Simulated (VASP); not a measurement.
# NbP in VASP: further runs, part 2 of 3

VASP 6.6.1. The steps go on from the part before.

## 3. Single point, PBE

INCAR

```
SYSTEM = NbP
PREC = Accurate ; ENCUT = 520
EDIFF = 1E-6 ; ISMEAR = 0
SIGMA = 0.2 ; LREAL = .False.
LASPH = .True. ; NELM = 100
ALGO = Normal ; ISIF = 2
LWAVE = .False. ; LCHARG = .False.
GGA = PE ; NBANDS = 46
```

KPOINTS

```
Automatic mesh
0
Gamma
  9 9 2
  0 0 0
```

POSCAR

```
NbP
1.0
    3.3144579701     -0.0000000026      0.0000000000
   -1.6572289828      2.8704048032      0.0000000000
    0.0000000000      0.0000000000     13.4454689017
Nb P
4 4
Direct
    0.0000000000      0.0000000000      0.5000000000
    0.0000000000      0.0000000000      0.0000000000
    1.0000000000      0.0000000000      0.2500000000
    1.0000000000      0.0000000000      0.7500000000
    0.3333333333      0.6666666667      0.1250000000
    0.3333333333      0.6666666667      0.6250000000
    0.6666666667      0.3333333333      0.3750000000
    0.6666666667      0.3333333333      0.8750000000
```

Potentials or basis: VASP PAW PBE potentials, release 64 (Nb_sv, P).

Started as:

```sh
$ cat potpaw_PBE.64/Nb_sv/POTCAR potpaw_PBE.64/P/POTCAR > POTCAR
$ mpirun -np 1 vasp_std > vasp.out
```

OUTCAR:

```text
SYSTEM = NbP
   PREC = Accurate
   ENCUT = 520
   EDIFF = 1E-6
   ISMEAR = 0
   LREAL = .False.
   LASPH = .True.
   NELM = 100
   ISIF = 2
   GGA = PE

 ion  position               nearest neighbor table
   1  0.000  0.000  0.500-   6 2.55   7 2.55   7 2.55   6 2.55   7 2.55   6 2.55
   2  0.000  0.000  0.000-   5 2.55   8 2.55   8 2.55   5 2.55   8 2.55   5 2.55
   3  0.000  0.000  0.250-   5 2.55   7 2.55   7 2.55   5 2.55   7 2.55   5 2.55
   4  0.000  0.000  0.750-   6 2.55   8 2.55   8 2.55   6 2.55   8 2.55   6 2.55
   5  0.333  0.667  0.125-   2 2.55   3 2.55   2 2.55   3 2.55   2 2.55   3 2.55
   6  0.333  0.667  0.625-   1 2.55   4 2.55   1 2.55   4 2.55   1 2.55   4 2.55
   7  0.667  0.333  0.375-   1 2.55   3 2.55   1 2.55   3 2.55   1 2.55   3 2.55
   8  0.667  0.333  0.875-   2 2.55   4 2.55   2 2.55   4 2.55   2 2.55   4 2.55
[... 7 lines left out ...]
 A1 = (   3.3144579701,  -0.0000000026,   0.0000000000)
 A2 = (  -1.6572289828,   2.8704048032,   0.0000000000)
 A3 = (   0.0000000000,   0.0000000000,  13.4454689017)

Analysis of symmetry for initial positions (statically):
=====================================================================
 Subroutine PRICEL returns following result:

  LATTYP: Found a hexagonal cell.
 ALAT       =     3.3144579701
 C/A-ratio  =     2.0283058381

  Lattice vectors:

 A1 = (   3.3144579701,  -0.0000000026,   0.0000000000)
 A2 = (  -1.6572289828,   2.8704048032,   0.0000000000)
 A3 = (   0.0000000000,   0.0000000000,   6.7227344508)

   2 primitive cells build up your supercell.

 Routine SETGRP: Setting up the symmetry group for a
 hexagonal supercell.

 Subroutine GETGRP returns: Found 24 space group operations
 (whereof 12 operations were pure point group operations)
 out of a pool of 24 trial point group operations.

The static configuration has the point symmetry D_3d.
 The point group associated with its full space group is D_6h.

Analysis of symmetry for dynamics (positions and initial velocities):
=====================================================================
 Subroutine PRICEL returns following result:

  LATTYP: Found a hexagonal cell.
 ALAT       =     3.3144579701
 C/A-ratio  =     2.0283058381

  Lattice vectors:

 A1 = (   3.3144579701,  -0.0000000026,   0.0000000000)
 A2 = (  -1.6572289828,   2.8704048032,   0.0000000000)
 A3 = (   0.0000000000,   0.0000000000,   6.7227344508)

   2 primitive cells build up your supercell.

 Routine SETGRP: Setting up the symmetry group for a
 hexagonal supercell.

 Subroutine GETGRP returns: Found 24 space group operations
 (whereof 12 operations were pure point group operations)
 out of a pool of 24 trial point group operations.

The dynamic configuration has the point symmetry D_3d.
 The point group associated with its full space group is D_6h.

 Subroutine INISYM returns: Found 24 space group operations
 (whereof 12 operations are pure point group operations),
 and found     2 'primitive' translations

----------------------------------------------------------------------------------------

[... 51 lines left out ...]
 Following reciprocal coordinates:
            Coordinates               Weight
  0.000000  0.000000  0.000000      1.000000
  0.111111  0.000000  0.000000      6.000000
  0.222222 -0.000000  0.000000      6.000000
  0.333333  0.000000  0.000000      6.000000
  0.444444 -0.000000  0.000000      6.000000
  0.111111  0.111111  0.000000      6.000000
[... 16 lines left out ...]
  0.333333  0.222222  0.500000     12.000000
  0.333333  0.333333  0.500000      2.000000
   k-points           NKPTS =     24   k-points in BZ     NKDIM =     24   number of bands    NBANDS=     46
   number of dos      NEDOS =    301   number of ions     NIONS =      8
   total plane-waves  NPLWV =  78400
   dimension x,y,z NGX =    28 NGY =   28 NGZ =  100
   dimension x,y,z NGXF=    56 NGYF=   56 NGZF=  200
   ions per type =               4   4
   NGX,Y,Z   is equivalent  to a cutoff of  14.04, 14.04, 12.36 a.u.
   NGXF,Y,Z  is equivalent  to a cutoff of  28.09, 28.09, 24.73 a.u.
 SYSTEM =  NbP
   PREC   = accura    normal or accurate (medium, high low for compatibility)
   ISTART =      0    job   : 0-new  1-cont  2-samecut
   ICHARG =      2    charge: 1-file 2-atom 10-const
   ISPIN  =      1    spin polarized calculation?
   LNONCOLLINEAR =      F non collinear calculations
   LSORBIT =      F    spin-orbit coupling
   LASPH  =      T    aspherical Exc in radial PAW
   ENCUT  =  520.0 eV  38.22 Ry    6.18 a.u.   6.16  6.16 25.00*2*pi/ulx,y,z
   NELM   =    100;   NELMIN=  2; NELMDL= -5     # of ELM steps
   EDIFF  = 0.1E-05   stopping-criterion for ELM
   LREAL  =      F    real-space projection
   EDIFFG = 0.1E-04   stopping-criterion for IOM
   NSW    =      0    number of steps for IOM
   IBRION =     -1    ionic relax: 0-MD 1-quasi-New 2-CG
   NFREE  =      0    steps in history (QN), initial steepest desc. (CG)
   ISIF   =      2    stress and relaxation
   ISYM   =      2    0-nonsym 1-usesym 2-fastsym
   POTIM  = 0.5000    time-step for ionic-motion
   TEBEG  =    0.0;   TEEND  =   0.0 temperature during run
   PSTRESS=    0.0 pullay stress
   NELECT =      72.0000    total number of electrons
   NUPDOWN=      -1.0000    fix difference up-down
   EMIN   =  10.00;   EMAX   =-10.00  energy-range for DOS
   EFERMI =   0.00;   METHOD = LEGACY
   ISMEAR =     0;   SIGMA  =   0.20  broadening in eV -4-tet -1-fermi 0-gaus
   EFERMI_NEDOS =   21; number of points for ismear=-14 and -15
   IALGO  =     38    algorithm
   IMIX   =      4    mixing-type and parameters
     AMIX     =   0.40;   BMIX     =  1.00
     AMIX_MAG =   1.60;   BMIX_MAG =  1.00
  volume/ion in A,a.u.               =      15.99       107.90
  Fermi-wavevector in a.u.,A,eV,Ry     =   1.351684  2.554312 24.858514  1.827049
  Thomas-Fermi vector in A             =   2.479085
   LORBIT       =      0    0 simple, 1 ext, 2 COOP (PROOUT), +10 PAW based schemes
   GGA     = PE    functional components
   LHFCALC =     F    Hartree Fock is set to
   AEXX    =    0.0000 exact exchange contribution
   IVDW    =     0    specifies the selected vdW correction
   LEPSILON=     F    determine dielectric tensor
   LRPA    =     F    only Hartree local field effects (RPA)
 non-spin polarized calculation
 Gauss-broadening in eV      SIGMA  =   0.20
  energy-cutoff  :      520.00
  volume of cell :      127.92
 maximum number of plane-waves:      3468
 NGX is ok and might be reduce to    28

 number of electron      71.9999994 magnetization

 Free energy of the ion-electron system (eV)
  ---------------------------------------------------
  ext. energy  EPLUGINS =         0.00000000
  ---------------------------------------------------
  free energy    TOTEN  =       -70.20177257 eV

  energy without entropy =      -70.13723399  energy(sigma->0) =      -70.16950328

 E-fermi :  10.7499     XC(G=0): -12.0221

 val. band max:       10.7235810670   @ k =   0.1111   0.0000   0.5000
 cond. band min:      10.7992324974   @ k =   0.1111   0.0000   0.0000
 fundamental gap:      0.0756514305
 Fermi energy:        10.7498857084

 k-point     1 :       0.0000    0.0000    0.0000
  band No.  band energies     occupation
      1     -44.2223      2.00000
      2     -44.2135      2.00000
      3     -44.2135      2.00000
      4     -44.2047      2.00000
      5     -20.5295      2.00000
      6     -20.3911      2.00000
[... 1165 lines left out ...]
     45      14.8067      0.00000
     46      14.8069      0.00000

------------------------ aborting loop because EDIFF is reached ----------------------------------------

  FORCE on cell =-STRESS in cart. coord.  units (eV):
  Direction    XX          YY          ZZ          XY          YZ          ZX
  --------------------------------------------------------------------------------------
  -------------------------------------------------------------------------------------
  Total       -0.1655250     -0.1655250     -0.5428065      0.0000000      0.0000000     -0.0000000
  in kB       -2.0732059     -2.0732059     -6.7986704      0.0000000      0.0000000     -0.0000000
  external PRESSURE =      -3.6483608 kB  Pullay stress =       0.0000000 kB

 VOLUME and BASIS-vectors are now :
 -----------------------------------------------------------------------------
  energy-cutoff  :      520.00
  volume of cell :      127.92
      direct lattice vectors                 reciprocal lattice vectors
     3.314457970 -0.000000003  0.000000000     0.301708457  0.174191459  0.000000000
    -1.657228983  2.870404803  0.000000000     0.000000000  0.348382918  0.000000000
     0.000000000  0.000000000 13.445468902     0.000000000  0.000000000  0.074374498

 POSITION                                       TOTAL-FORCE (eV/Angst)
 -----------------------------------------------------------------------------------
      0.00000      0.00000      6.72273         0.000000      0.000000      0.000000
      0.00000      0.00000      0.00000         0.000000      0.000000     -0.000000
      0.00000      0.00000      3.36137         0.000000      0.000000     -0.000000
      0.00000      0.00000     10.08410         0.000000      0.000000      0.000000
      0.00000      1.91360      1.68068        -0.000000      0.000000      0.000000
      0.00000      1.91360      8.40342         0.000000     -0.000000      0.000000
      1.65723      0.95680      5.04205        -0.000000      0.000000     -0.000000
      1.65723      0.95680     11.76479        -0.000000     -0.000000     -0.000000
 -----------------------------------------------------------------------------------
    total drift:                               -0.000000      0.000000      0.000000

  FREE ENERGIE OF THE ION-ELECTRON SYSTEM (eV)
  ---------------------------------------------------
  free  energy   TOTEN  =       -70.2017725749 eV

  energy  without entropy=      -70.1372339949  energy(sigma->0) =      -70.16950328
```

Wall time 92 s (1 thread of Intel Xeon 6975P-C (Granite Rapids), shared host); peak memory 0.31 GiB.

Results:

```yaml
Free_energy: -70.2018 eV
Pressure: -0.4 GPa
Band_gap_on_the_k_mesh: zero (bands 36 and 37 overlap by 0.38 eV)
```

Stress tensor (GPa, compression positive):
```
-0.21  0.00  0.00
 0.00 -0.21  0.00
 0.00  0.00 -0.68
```

(Part 2 of 3 ends here.)

The gap in the log of VASP goes by the Fermi energy; the results here count the filled bands.